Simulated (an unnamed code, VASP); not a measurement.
ZnBr in VASP and in the unnamed code

```xyz
4
Lattice="1.8367 1.0604 9.1418 -1.8367 1.0604 9.1418 0.0000 -2.1208 9.1418" Properties=species:S:1:pos:R:3 pbc="T T T"
Zn    0.0000    0.0000    5.5048
Zn    0.0000    0.0000   21.9207
Br    0.0000    0.0000   11.2381
Br    0.0000    0.0000   16.1874
```

Alike in both runs: functional PBE; k mesh 6 × 6 × 6; occupations gaussian, width 0.1 eV; no spin polarisation.

The unnamed code relaxed the structure, and its values are those at the end. VASP's run is a single point on that final structure, the one shown.

|  | VASP | unnamed code |
| --- | --- | --- |
| version | VASP 6.6.1 | unnamed code |
| potentials or method | VASP PAW PBE potentials, release 64 (Zn, Br) | scalar-relativistic, plane waves, PAW |
| plane-wave cutoff (eV) | 520 | 420 |
| valence electrons in the cell | 38 | 38 |

|  | VASP | unnamed code | unnamed code less VASP |
| --- | --- | --- | --- |
| gap on the k mesh at the Fermi level (eV) | 0.03 | 0.03 | 0.000 |
| least direct gap on the mesh (eV) | 0.03 | 0.03 | 0.000 |
| pressure (GPa) | 0.1 | 0.0 | -0.09 |
| rms of the force components (eV/Å) | 0.016 | 0.007 | -0.0088 |

The functional is the same, so the differences come from potentials, cutoffs and numerics.

Run times:

|  | VASP | unnamed code |
| --- | --- | --- |
| wall time | not given | 53 s |
| run on | 1 core | 1 thread |
| processor | virtual AMD Turin | AMD EPYC 7R43 (Zen 3) |
| launch command | `mpirun -np 1 vasp_std > vasp.out` | `dft run input.yaml --threads 1 --pin off --max-ram 2560MiB --backend cpu --events-out ev --progress --plain --runs-dir out` |

Each run was timed once on a host shared with other jobs, which can slow it. The unnamed code's time covers its whole relaxation, of 8 steps. The unnamed code was a development build. These times show the scale of the cost.
